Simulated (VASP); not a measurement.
# Si (Fd-3m) in VASP: single point with r2SCAN

Aim: the single point of Si with r2SCAN.

Everything below comes from runs of VASP 6.6.1. Logs are shortened: lines on timing, memory, paths and dates and some standing lists are left out, and cuts for length are marked.

### Step 1. The cell of the first run

It takes space group Fd-3m (No. 227, cubic). Conventional cell: a = 5.470 Å, b = 5.470 Å, c = 5.470 Å, α = 90.00°, β = 90.00°, γ = 90.00°. Si (site symmetry -43m) has 4 Si at 2.37 Å within 3.1 Å.

### Step 2. Single point, r2SCAN

Input file POSCAR:

```
Si
1.0
    3.8676348618      0.0000000000      0.0000000000
    0.0000000000      5.4696616612      0.0000000000
    0.0000000000      0.0000000000      3.8676348618
Si
4
Direct
    0.0000000000      0.0000000000      0.0000000000
    0.5000000000      0.2500000000      0.0000000000
    0.5000000000      0.5000000000      0.5000000000
    0.0000000000      0.7500000000      0.5000000000
```

Input file INCAR.step1:

```
  PREC = Accurate
  ENCUT = 550
  ISMEAR = 0
  SIGMA = 0.02
  LREAL = False
  LASPH = True
  NELM = 120
  NBANDS = 16
  GGA = PE
  ALGO = Normal
  EDIFF = 1E-5
  LWAVE = True
  LCHARG = False
  GGA_COMPAT = False
```

Input file INCAR.step2:

```
  PREC = Accurate
  ENCUT = 550
  EDIFF = 1E-6
  ISMEAR = 0
  SIGMA = 0.02
  LREAL = False
  LASPH = True
  NELM = 120
  ALGO = Normal
  ISIF = 2
  LWAVE = False
  LCHARG = False
  METAGGA = R2SCAN
  LMIXTAU = True
  NBANDS = 16
  ISTART = 1
  GGA_COMPAT = False
```

Input file KPOINTS:

```
Automatic mesh
0
Gamma
  8 6 8
```

Potentials or basis: VASP PAW PBE potentials, release 64 (Si).

The run is started by

```bash
$ cat potpaw_PBE.64/Si/POTCAR > POTCAR
$ cp INCAR.step1 INCAR
$ mpirun -np 1 vasp_std > vasp.out
$ cp INCAR.step2 INCAR
$ mpirun -np 1 vasp_std > vasp.out
```

OUTCAR:

```text
PREC = Accurate
   ENCUT = 550
   EDIFF = 1E-6
   ISMEAR = 0
   LREAL = False
   LASPH = True
   NELM = 120
   ISIF = 2
   METAGGA = R2SCAN
   ISTART = 1

 ion  position               nearest neighbor table
   1  0.000  0.000  0.000-   2 2.37   4 2.37   4 2.37   2 2.37
   2  0.500  0.250  0.000-   1 2.37   3 2.37   3 2.37   1 2.37
   3  0.500  0.500  0.500-   2 2.37   4 2.37   2 2.37   4 2.37
   4  0.000  0.750  0.500-   1 2.37   3 2.37   1 2.37   3 2.37

  LATTYP: Found a simple tetragonal cell.
 ALAT       =     3.8676348618
 C/A-ratio  =     1.4142135586

  Lattice vectors:

 A1 = (  -3.8676348618,   0.0000000000,   0.0000000000)
 A2 = (   0.0000000000,   0.0000000000,   3.8676348618)
 A3 = (   0.0000000000,   5.4696616612,   0.0000000000)

Analysis of symmetry for initial positions (statically):
=====================================================================
 Subroutine PRICEL returns following result:

  LATTYP: Found a face centered cubic cell.
 ALAT       =     5.4696616685

  Lattice vectors:

 A1 = (  -1.9338174309,   2.7348308306,   1.9338174309)
 A2 = (   0.0000000000,   0.0000000000,   3.8676348618)
 A3 = (   1.9338174309,   2.7348308306,   1.9338174309)

   2 primitive cells build up your supercell.

 Routine SETGRP: Setting up the symmetry group for a
 simple tetragonal supercell.

 Subroutine GETGRP returns: Found 16 space group operations
 (whereof  8 operations were pure point group operations)
 out of a pool of 16 trial point group operations.

The static configuration has the point symmetry D_2d.
 The point group associated with its full space group is D_4h.

Analysis of symmetry for dynamics (positions and initial velocities):
=====================================================================
 Subroutine PRICEL returns following result:

  LATTYP: Found a face centered cubic cell.
 ALAT       =     5.4696616685

  Lattice vectors:

 A1 = (  -1.9338174309,   2.7348308306,   1.9338174309)
 A2 = (   0.0000000000,   0.0000000000,   3.8676348618)
 A3 = (   1.9338174309,   2.7348308306,   1.9338174309)

   2 primitive cells build up your supercell.

 Routine SETGRP: Setting up the symmetry group for a
 simple tetragonal supercell.

 Subroutine GETGRP returns: Found 16 space group operations
 (whereof  8 operations were pure point group operations)
 out of a pool of 16 trial point group operations.

The dynamic configuration has the point symmetry D_2d.
 The point group associated with its full space group is D_4h.

 Subroutine INISYM returns: Found 16 space group operations
 (whereof  8 operations are pure point group operations),
 and found     2 'primitive' translations

----------------------------------------------------------------------------------------

                                     Primitive cell

  volume of cell :      40.9092

  direct lattice vectors                    reciprocal lattice vectors
    -1.933817431  2.734830831  1.933817431    -0.258555948  0.182826665  0.000000000
     0.000000000  0.000000000  3.867634862    -0.000000000 -0.182826665  0.258555948
     1.933817431  2.734830831  1.933817431     0.258555948  0.182826665 -0.000000000

  length of vectors
     3.867634857  3.867634862  3.867634857     0.316665072  0.316665072  0.316665072

  position of ions in fractional coordinates (direct lattice)
     0.000000000  0.000000000  0.000000000
     0.750000000  0.750000000  0.750000000

  ion indices of the primitive-cell ions
   primitive index   ion index
                 1           1
                 2           2

----------------------------------------------------------------------------------------

 KPOINTS: Automatic mesh

Automatic generation of k-mesh.
 Grid dimensions read from file:
 generate k-points for:    8    6    8

 Generating k-lattice:

  Cartesian coordinates                     Fractional coordinates (reciprocal lattice)
     0.032319494  0.000000000  0.000000000     0.125000000  0.000000000  0.000000000
     0.000000000  0.030471111  0.000000000     0.000000000  0.166666667  0.000000000
     0.000000000  0.000000000  0.032319494     0.000000000  0.000000000  0.125000000

  Length of vectors
     0.032319494  0.030471111  0.032319494

  Shift w.r.t. Gamma in fractional coordinates (k-lattice)
     0.000000000  0.000000000  0.000000000

 Subroutine IBZKPT returns following result:
 ===========================================

 Found     60 irreducible k-points:

 Following reciprocal coordinates:
            Coordinates               Weight
  0.000000  0.000000  0.000000      1.000000
  0.125000  0.000000  0.000000      4.000000
  0.250000  0.000000  0.000000      4.000000
  0.375000  0.000000  0.000000      4.000000
  0.500000  0.000000  0.000000      2.000000
  0.000000  0.166667  0.000000      2.000000
[... 16 lines left out ...]
  0.375000  0.000000  0.125000      8.000000
  0.500000  0.000000  0.125000      4.000000
 [... further k-points ...]
   k-points           NKPTS =     60   k-points in BZ     NKDIM =     60   number of bands    NBANDS=     16
   number of dos      NEDOS =    301   number of ions     NIONS =      4
   total plane-waves  NPLWV =  37800
   dimension x,y,z NGX =    30 NGY =   42 NGZ =   30
   dimension x,y,z NGXF=    60 NGYF=   84 NGZF=   60
   ions per type =               4
   NGX,Y,Z   is equivalent  to a cutoff of  12.90, 12.77, 12.90 a.u.
   NGXF,Y,Z  is equivalent  to a cutoff of  25.79, 25.53, 25.79 a.u.
 SYSTEM =  unknown system
   PREC   = accura    normal or accurate (medium, high low for compatibility)
   ISTART =      1    job   : 0-new  1-cont  2-samecut
   ICHARG =      0    charge: 1-file 2-atom 10-const
   ISPIN  =      1    spin polarized calculation?
   LNONCOLLINEAR =      F non collinear calculations
   LSORBIT =      F    spin-orbit coupling
   LASPH  =      T    aspherical Exc in radial PAW
   ENCUT  =  550.0 eV  40.42 Ry    6.36 a.u.   7.40 10.46  7.40*2*pi/ulx,y,z
   NELM   =    120;   NELMIN=  2; NELMDL=  0     # of ELM steps
   EDIFF  = 0.1E-05   stopping-criterion for ELM
   LREAL  =      F    real-space projection
   EDIFFG = 0.1E-04   stopping-criterion for IOM
   NSW    =      0    number of steps for IOM
   IBRION =     -1    ionic relax: 0-MD 1-quasi-New 2-CG
   NFREE  =      0    steps in history (QN), initial steepest desc. (CG)
   ISIF   =      2    stress and relaxation
   ISYM   =      2    0-nonsym 1-usesym 2-fastsym
   POTIM  = 0.5000    time-step for ionic-motion
   TEBEG  =    0.0;   TEEND  =   0.0 temperature during run
   PSTRESS=    0.0 pullay stress
   NELECT =      16.0000    total number of electrons
   NUPDOWN=      -1.0000    fix difference up-down
   EMIN   =  10.00;   EMAX   =-10.00  energy-range for DOS
   EFERMI =   0.00;   METHOD = LEGACY
   ISMEAR =     0;   SIGMA  =   0.02  broadening in eV -4-tet -1-fermi 0-gaus
   EFERMI_NEDOS =   21; number of points for ismear=-14 and -15
   IALGO  =     38    algorithm
   IMIX   =      4    mixing-type and parameters
     AMIX     =   0.40;   BMIX     =  1.00
     AMIX_MAG =   1.60;   BMIX_MAG =  1.00
  volume/ion in A,a.u.               =      20.45       138.03
  Fermi-wavevector in a.u.,A,eV,Ry     =   0.950235  1.795684 12.285334  0.902947
  Thomas-Fermi vector in A             =   2.078593
   LORBIT       =      0    0 simple, 1 ext, 2 COOP (PROOUT), +10 PAW based schemes
   METAGGA = R2SCAN    functional components
   LHFCALC =     F    Hartree Fock is set to
   AEXX    =    0.0000 exact exchange contribution
   IVDW    =     0    specifies the selected vdW correction
   LEPSILON=     F    determine dielectric tensor
   LRPA    =     F    only Hartree local field effects (RPA)
 non-spin polarized calculation
 Gauss-broadening in eV      SIGMA  =   0.02
  energy-cutoff  :      550.00
  volume of cell :       81.82
 maximum number of plane-waves:      2432
 NGX is ok and might be reduce to    30

 number of electron      15.9999998 magnetization

 Free energy of the ion-electron system (eV)
  ---------------------------------------------------
  ext. energy  EPLUGINS =         0.00000000
  ---------------------------------------------------
  free energy    TOTEN  =       -35.09186373 eV

  energy without entropy =      -35.09186373  energy(sigma->0) =      -35.09186373

 E-fermi :   5.6182     XC(G=0):  -9.7697

 val. band max:        5.5217408538   @ k =   0.0000   0.0000   0.0000
 cond. band min:       6.3305033276   @ k =   0.0000   0.1667   0.0000
 fundamental gap:      0.8087624738
 Fermi energy:         5.6182146733

 k-point     1 :       0.0000    0.0000    0.0000
  band No.  band energies     occupation
      1      -6.8532      2.00000
      2      -2.5650      2.00000
      3      -2.5650      2.00000
      4       2.5683      2.00000
      5       2.5683      2.00000
      6       5.5216      2.00000
[... 8 lines left out ...]
     15      13.6379      0.00000
     16      13.6382      0.00000

 k-point     2 :       0.1250    0.0000    0.0000
  band No.  band energies     occupation
      1      -6.7122      2.00000
      2      -2.6410      2.00000
      3      -2.4111      2.00000
      4       1.9052      2.00000
      5       2.6810      2.00000
      6       4.4592      2.00000
[... 8 lines left out ...]
     15      13.0446      0.00000
     16      13.5206      0.00000

 k-point     3 :       0.2500    0.0000    0.0000
  band No.  band energies     occupation
      1      -6.2948      2.00000
      2      -3.0043      2.00000
      3      -1.9510      2.00000
      4       1.1330      2.00000
      5       2.7699      2.00000
      6       3.0093      2.00000
[... 8 lines left out ...]
     15      12.2630      0.00000
     16      13.4166      0.00000
[... 362 lines left out ...]
 k-point    23 :       0.3750    0.0000    0.1250
  band No.  band energies     occupation
      1      -5.4796      2.00000
      2      -3.6368      2.00000
      3      -1.2699      2.00000
      4       1.1014      2.00000
      5       1.2093      2.00000
      6       2.7508      2.00000
[... 8 lines left out ...]
     15      11.3509      0.00000
     16      12.9802      0.00000

 k-point    24 :       0.5000    0.0000    0.1250
  band No.  band energies     occupation
      1      -4.5999      2.00000
      2      -4.5999      2.00000
      3      -0.2201      2.00000
      4      -0.2201      2.00000
      5       1.7985      2.00000
      6       1.7985      2.00000
[... 8 lines left out ...]
     15      12.4729      0.00000
     16      12.4729      0.00000

 [... further k-points ...]

------------------------ aborting loop because EDIFF is reached ----------------------------------------

  FORCE on cell =-STRESS in cart. coord.  units (eV):
  Direction    XX          YY          ZZ          XY          YZ          ZX
  --------------------------------------------------------------------------------------
  -------------------------------------------------------------------------------------
  Total       -0.7816468     -0.8033861     -0.7816468      0.0000000      0.0000000      0.0000000
  in kB      -15.3062830    -15.7319842    -15.3062830      0.0000000      0.0000000      0.0000000
  external PRESSURE =     -15.4481834 kB  Pullay stress =       0.0000000 kB

 VOLUME and BASIS-vectors are now :
 -----------------------------------------------------------------------------
  energy-cutoff  :      550.00
  volume of cell :       81.82
      direct lattice vectors                 reciprocal lattice vectors
     3.867634862  0.000000000  0.000000000     0.258555948  0.000000000  0.000000000
     0.000000000  5.469661661  0.000000000     0.000000000  0.182826665  0.000000000
     0.000000000  0.000000000  3.867634862     0.000000000  0.000000000  0.258555948

 POSITION                                       TOTAL-FORCE (eV/Angst)
 -----------------------------------------------------------------------------------
      0.00000      0.00000      0.00000        -0.000000      0.000000      0.000000
      1.93382      1.36742      0.00000         0.000000     -0.000000      0.000000
      1.93382      2.73483      1.93382        -0.000000      0.000000     -0.000000
      0.00000      4.10225      1.93382         0.000000     -0.000000     -0.000000
 -----------------------------------------------------------------------------------
    total drift:                                0.000000     -0.000000     -0.000000

  FREE ENERGIE OF THE ION-ELECTRON SYSTEM (eV)
  ---------------------------------------------------
  free  energy   TOTEN  =       -35.0918637345 eV

  energy  without entropy=      -35.0918637345  energy(sigma->0) =      -35.09186373
```

Wall time 5.5 min (1 thread of Intel Xeon (Emerald Rapids), shared host); peak memory 0.22 GiB.

What came out:

| Item | Value |
| --- | --- |
| Free energy | -35.0919 eV |
| Pressure | -1.5 GPa |
| Band gap on the k mesh | 0.81 eV |

Caveat: the PAW data sets were made with another functional, which shifts forces and pressure a little.
